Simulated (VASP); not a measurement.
# SiO2 (P-1) in VASP: relaxation of cell and atoms with PBE+D3(BJ)

Aim: the relaxation of cell and atoms of SiO2 with PBE+D3(BJ).

Program: VASP 6.6.1. These are calculated values, not measurements. Logs are shortened: lines on timing, memory, paths and dates and some standing lists are left out, and cuts for length are marked.

## 1. The cell of the first run

The typed cell holds 3 atoms: a = 2.686 Å, b = 2.687 Å, c = 4.808 Å, α = 75.20°, β = 74.34°, γ = 60.03°.

## 2. Relaxation of cell and atoms, PBE+D3(BJ)

INCAR reads:

```
PREC = Accurate
ENCUT = 600
EDIFF = 1E-7
ISMEAR = 0
SIGMA = 0.02
LREAL = F
LASPH = T
NELM = 60
ALGO = Normal
ISIF = 3
LWAVE = F
LCHARG = F
GGA = PE
IVDW = 12
IBRION = 2
NSW = 100
EDIFFG = -0.01
```

KPOINTS reads:

```
regular mesh
0
Gamma
  10 10 6
```

POSCAR reads:

```
SiO2
1.0
    2.6862119674      0.0000000000      0.0000000000
    1.3424022828      2.3277976988      0.0000000000
    1.2977188161      0.6696540580      4.5813104520
Si O
1 2
Direct
    0.0000000000      0.0000000000      0.0000000000
    0.2655777955      0.2757480184      0.1997106714
    0.7344222045      0.7242519816      0.8002893286
```

Potentials or basis: VASP PAW PBE potentials, release 64 (Si, O).

The run is started by

```bash
$ cat potpaw_PBE.64/Si/POTCAR potpaw_PBE.64/O/POTCAR > POTCAR
$ mpirun -np 1 vasp_std > vasp.out
```

OUTCAR:

```text
PREC = Accurate
   ENCUT = 600
   EDIFF = 1E-7
   ISMEAR = 0
   LREAL = F
   LASPH = T
   NELM = 60
   ISIF = 3
   GGA = PE
   IVDW = 12
   IBRION = 2
   NSW = 100
   EDIFFG = -0.01
 IVDW          = 12

 ion  position               nearest neighbor table
   1  0.000  0.000  0.000-   2 1.80   3 1.80   3 1.80   2 1.80   2 1.80   3 1.80
   2  0.266  0.276  0.200-   1 1.80   1 1.80   1 1.80
   3  0.734  0.724  0.800-   1 1.80   1 1.80   1 1.80

  Warning from LATTYP: Got some problem with cell dimensions!
  Tried to take original basis but could not verify dimensions!
  LATTYP: Found a triclinic cell.
 ALAT       =     2.6862119674
 B/A-ratio  =     1.0006048740
 C/A-ratio  =     1.7900379551
 COS(alpha) =     0.0143194314
 COS(beta)  =     0.2698845867
 COS(gamma) =     0.4999595552

  Lattice vectors:

 A1 = (  -2.6862119674,   0.0000000000,   0.0000000000)
 A2 = (  -1.3438096846,   2.3277976988,   0.0000000000)
 A3 = (  -1.2977188161,  -0.6696540580,  -4.5813104520)

Analysis of symmetry for initial positions (statically):
=====================================================================
 Subroutine PRICEL returns:
 Original cell was already a primitive cell.

 Routine SETGRP: Setting up the symmetry group for a
 triclinic supercell.

 Subroutine GETGRP returns: Found  2 space group operations
 (whereof  2 operations were pure point group operations)
 out of a pool of  2 trial point group operations.

The static configuration has the point symmetry S_2 .

Analysis of symmetry for dynamics (positions and initial velocities):
=====================================================================
 Subroutine PRICEL returns:
 Original cell was already a primitive cell.

 Routine SETGRP: Setting up the symmetry group for a
 triclinic supercell.

 Subroutine GETGRP returns: Found  2 space group operations
 (whereof  2 operations were pure point group operations)
 out of a pool of  2 trial point group operations.

The dynamic configuration has the point symmetry S_2 .

 Subroutine INISYM returns: Found  2 space group operations
 (whereof  2 operations are pure point group operations),
 and found     1 'primitive' translations

----------------------------------------------------------------------------------------

                                     Primitive cell

  volume of cell :      28.6467

  direct lattice vectors                    reciprocal lattice vectors
     2.686211967  0.000000000  0.000000000     0.372271441 -0.214682759 -0.074070613
     1.342402283  2.327797699  0.000000000     0.000000000  0.429590596 -0.062793624
     1.297718816  0.669654058  4.581310452     0.000000000  0.000000000  0.218278157

  length of vectors
     2.686211967  2.687133420  4.808421377     0.436074728  0.434155639  0.218278157

  position of ions in fractional coordinates (direct lattice)
     0.000000000  0.000000000  0.000000000
     0.265577796  0.275748018  0.199710671
     0.734422204  0.724251982  0.800289329

  ion indices of the primitive-cell ions
   primitive index   ion index
                 1           1
                 2           2
                 3           3

----------------------------------------------------------------------------------------

 KPOINTS: regular mesh

Automatic generation of k-mesh.
 Grid dimensions read from file:
 generate k-points for:   10   10    6

 Generating k-lattice:

  Cartesian coordinates                     Fractional coordinates (reciprocal lattice)
     0.037227144 -0.021468276 -0.007407061     0.100000000  0.000000000  0.000000000
     0.000000000  0.042959060 -0.006279362     0.000000000  0.100000000  0.000000000
     0.000000000  0.000000000  0.036379693     0.000000000  0.000000000  0.166666667

  Length of vectors
     0.043607473  0.043415564  0.036379693

  Shift w.r.t. Gamma in fractional coordinates (k-lattice)
     0.000000000  0.000000000  0.000000000

 Subroutine IBZKPT returns following result:
 ===========================================

 Found    304 irreducible k-points:

 Following reciprocal coordinates:
            Coordinates               Weight
  0.000000  0.000000  0.000000      1.000000
  0.100000  0.000000 -0.000000      2.000000
  0.200000  0.000000 -0.000000      2.000000
  0.300000  0.000000 -0.000000      2.000000
  0.400000  0.000000  0.000000      2.000000
  0.500000 -0.000000  0.000000      1.000000
[... 16 lines left out ...]
 -0.400000  0.200000 -0.000000      2.000000
 -0.300000  0.200000  0.000000      2.000000
 [... further k-points ...]
   k-points           NKPTS =    304   k-points in BZ     NKDIM =    304   number of bands    NBANDS=     12
   number of dos      NEDOS =    301   number of ions     NIONS =      3
   total plane-waves  NPLWV =  23040
   dimension x,y,z NGX =    24 NGY =   24 NGZ =   40
   dimension x,y,z NGXF=    48 NGYF=   48 NGZF=   80
   ions per type =               1   2
   NGX,Y,Z   is equivalent  to a cutoff of  14.85, 14.85, 13.83 a.u.
   NGXF,Y,Z  is equivalent  to a cutoff of  29.71, 29.70, 27.66 a.u.
 SYSTEM =  unknown system
   PREC   = accura    normal or accurate (medium, high low for compatibility)
   ISTART =      0    job   : 0-new  1-cont  2-samecut
   ICHARG =      2    charge: 1-file 2-atom 10-const
   ISPIN  =      1    spin polarized calculation?
   LNONCOLLINEAR =      F non collinear calculations
   LSORBIT =      F    spin-orbit coupling
   LASPH  =      T    aspherical Exc in radial PAW
   ENCUT  =  600.0 eV  44.10 Ry    6.64 a.u.   5.37  5.37  9.60*2*pi/ulx,y,z
   NELM   =     60;   NELMIN=  2; NELMDL= -5     # of ELM steps
   EDIFF  = 0.1E-06   stopping-criterion for ELM
   LREAL  =      F    real-space projection
   EDIFFG = -.1E-01   stopping-criterion for IOM
   NSW    =    100    number of steps for IOM
   IBRION =      2    ionic relax: 0-MD 1-quasi-New 2-CG
   NFREE  =      1    steps in history (QN), initial steepest desc. (CG)
   ISIF   =      3    stress and relaxation
   ISYM   =      2    0-nonsym 1-usesym 2-fastsym
   POTIM  = 0.5000    time-step for ionic-motion
   TEBEG  =    0.0;   TEEND  =   0.0 temperature during run
   PSTRESS=    0.0 pullay stress
   NELECT =      16.0000    total number of electrons
   NUPDOWN=      -1.0000    fix difference up-down
   EMIN   =  10.00;   EMAX   =-10.00  energy-range for DOS
   EFERMI =   0.00;   METHOD = LEGACY
   ISMEAR =     0;   SIGMA  =   0.02  broadening in eV -4-tet -1-fermi 0-gaus
   EFERMI_NEDOS =   21; number of points for ismear=-14 and -15
   IALGO  =     38    algorithm
   IMIX   =      4    mixing-type and parameters
     AMIX     =   0.40;   BMIX     =  1.00
     AMIX_MAG =   1.60;   BMIX_MAG =  1.00
  volume/ion in A,a.u.               =       9.55        64.44
  Fermi-wavevector in a.u.,A,eV,Ry     =   1.348206  2.547741 24.730776  1.817661
  Thomas-Fermi vector in A             =   2.475894
   LORBIT       =      0    0 simple, 1 ext, 2 COOP (PROOUT), +10 PAW based schemes
   GGA     = PE    functional components
   LHFCALC =     F    Hartree Fock is set to
   AEXX    =    0.0000 exact exchange contribution
   IVDW    =    12    specifies the selected vdW correction
   LEPSILON=     F    determine dielectric tensor
   LRPA    =     F    only Hartree local field effects (RPA)
 conjugate gradient relaxation of ions
 non-spin polarized calculation
 Gauss-broadening in eV      SIGMA  =   0.02
  energy-cutoff  :      600.00
  volume of cell :       28.65
 maximum number of plane-waves:       976
 NGX is ok and might be reduce to    24
   NGX = 11   NGY = 11   NGZ = 19

--------------------------------------- Ionic step        1  -------------------------------------------

 number of electron      15.9999997 magnetization

 Free energy of the ion-electron system (eV)
  ---------------------------------------------------
  ext. energy  EPLUGINS =         0.00000000
  ---------------------------------------------------
  free energy    TOTEN  =       -22.73403402 eV

  energy without entropy =      -22.73403402  energy(sigma->0) =      -22.73403402

------------------------ aborting loop because EDIFF is reached ----------------------------------------

 Edisp (eV)   -0.56236

 E8    (eV) :    -0.1885

  FORCE on cell =-STRESS in cart. coord.  units (eV):
  Direction    XX          YY          ZZ          XY          YZ          ZX
  --------------------------------------------------------------------------------------
  -------------------------------------------------------------------------------------
  Total       0.11035     0.09857    -0.07095     0.00342     0.03409     0.01172
  in kB       6.17189     5.51296    -3.96838     0.19102     1.90662     0.65566
  external pressure =        2.57 kB  Pullay stress =        0.00 kB
[... 100 lines left out ...]
  FREE ENERGIE OF THE ION-ELECTRON SYSTEM (eV)
  ---------------------------------------------------
  free  energy   TOTEN  =       -23.2965672027 eV

  energy  without entropy=      -23.2965672027  energy(sigma->0) =      -23.29656720

[... ionic steps 4 to 12 ...]

--------------------------------------- Ionic step       13  -------------------------------------------

 number of electron      15.9999999 magnetization

------------------------ aborting loop because EDIFF is reached ----------------------------------------

 Edisp (eV)   -0.57069

 E8    (eV) :    -0.1915
[... 71 lines left out ...]
  energy  without entropy=      -23.2974774447  energy(sigma->0) =      -23.29747744

--------------------------------------- Ionic step       15  -------------------------------------------

 number of electron      15.9999999 magnetization

 Free energy of the ion-electron system (eV)
  ---------------------------------------------------
  ext. energy  EPLUGINS =         0.00000000
  ---------------------------------------------------
  free energy    TOTEN  =       -22.72703482 eV

  energy without entropy =      -22.72703482  energy(sigma->0) =      -22.72703482

 E-fermi :   4.5868     XC(G=0): -10.8707

 val. band max:        4.4265669852   @ k =  -0.1000   0.1000   0.0000
 cond. band min:      10.5111608828   @ k =   0.0000   0.0000   0.0000
 fundamental gap:      6.0845938976
 Fermi energy:         4.5867935290

 k-point     1 :       0.0000    0.0000    0.0000
  band No.  band energies     occupation
      1     -17.1365      2.00000
      2     -13.2047      2.00000
      3      -1.0496      2.00000
      4       2.0236      2.00000
      5       2.0323      2.00000
      6       3.1400      2.00000
      7       3.1459      2.00000
      8       4.2019      2.00000
      9      10.5112      0.00000
     10      12.4830      0.00000
     11      17.4510      0.00000
     12      17.4754      0.00000
[... 331 lines left out ...]
 k-point    24 :      -0.3000    0.2000    0.0000
  band No.  band energies     occupation
      1     -14.4618      2.00000
      2     -12.9828      2.00000
      3      -3.2754      2.00000
      4      -1.8426      2.00000
      5      -0.7351      2.00000
      6       1.0588      2.00000
      7       2.4295      2.00000
      8       3.8273      2.00000
      9      13.9980      0.00000
     10      16.3802      0.00000
     11      17.5673      0.00000
     12      18.1039      0.00000

 [... further k-points ...]

------------------------ aborting loop because EDIFF is reached ----------------------------------------

 Edisp (eV)   -0.57048

 E8    (eV) :    -0.1914

  FORCE on cell =-STRESS in cart. coord.  units (eV):
  Direction    XX          YY          ZZ          XY          YZ          ZX
  --------------------------------------------------------------------------------------
  -------------------------------------------------------------------------------------
  Total       0.02614    -0.00353     0.00441     0.00756     0.02455     0.01078
  in kB       1.48074    -0.19969     0.24977     0.42801     1.39042     0.61089
  external pressure =        0.51 kB  Pullay stress =        0.00 kB
[... 18 lines left out ...]
  FREE ENERGIE OF THE ION-ELECTRON SYSTEM (eV)
  ---------------------------------------------------
  free  energy   TOTEN  =       -23.2975122911 eV

  energy  without entropy=      -23.2975122911  energy(sigma->0) =      -23.29751229

 reached required accuracy - stopping structural energy minimisation
```

Run time: 22 min. Hardware: 1 thread of Intel Xeon 8259CL, shared host; peak memory 0.28 GiB.

Results:

| Property | Result |
| --- | --- |
| Free energy | -23.2975 eV |
| Relaxed volume | 9.43 Å³/atom |
| Relaxed cell | a = 2.689 Å, b = 2.690 Å, c = 4.759 Å, α = 74.31°, β = 73.93°, γ = 60.03° |
| Space group after relaxing (to 0.1 Å) | R-3m (No. 166) |
| Energy gained by relaxing | 0.4 meV/atom |
| Ionic steps | 15 |
| Pressure after relaxing | 0.1 GPa |
| Largest force after relaxing | 0.007 eV/Å |
| Band gap on the k mesh | 6.08 eV (least direct gap 6.31 eV) |
| Dispersion energy per atom | -0.190 eV |

Forces in eV/Å, atoms in the order of the input:
```
Si   0.000  0.000  0.000
O    0.001  0.002 -0.007
O   -0.001 -0.002  0.007
```

Step by step:
```
step  energy change (eV)  largest force (eV/Å)  pressure (GPa)  volume (Å³)
   1              0.0000                0.0130            0.26        28.65
   2             -0.0001                0.0208           -0.55        28.71
   3             -0.0002                0.0138           -0.31        28.69
   4             -0.0003                0.0406           -0.10        28.64
   5             -0.0003                0.0556           -0.01        28.63
   6             -0.0004                0.0518           -0.02        28.60
   7             -0.0007                0.0404           -0.04        28.53
   8             -0.0009                0.0188           -0.07        28.38
   9             -0.0010                0.0111           -0.08        28.31
  10             -0.0010                0.0270            0.09        28.26
  11             -0.0010                0.0158            0.04        28.27
  12             -0.0011                0.0108            0.04        28.28
  13             -0.0011                0.0138            0.03        28.28
  14             -0.0011                0.0119            0.04        28.28
  15             -0.0011                0.0068            0.05        28.29
```

Final structure:
```xyz
3
Lattice="2.6886 -0.0001 0.0055 1.3435 2.3299 0.0172 1.3082 0.6985 4.5224" Properties=species:S:1:pos:R:3 pbc="T T T"
Si    0.0000    0.0000    0.0000
O     1.3420    0.7705    0.9216
O     3.9983    2.2578    3.6235
```

A k mesh can miss the band edges.
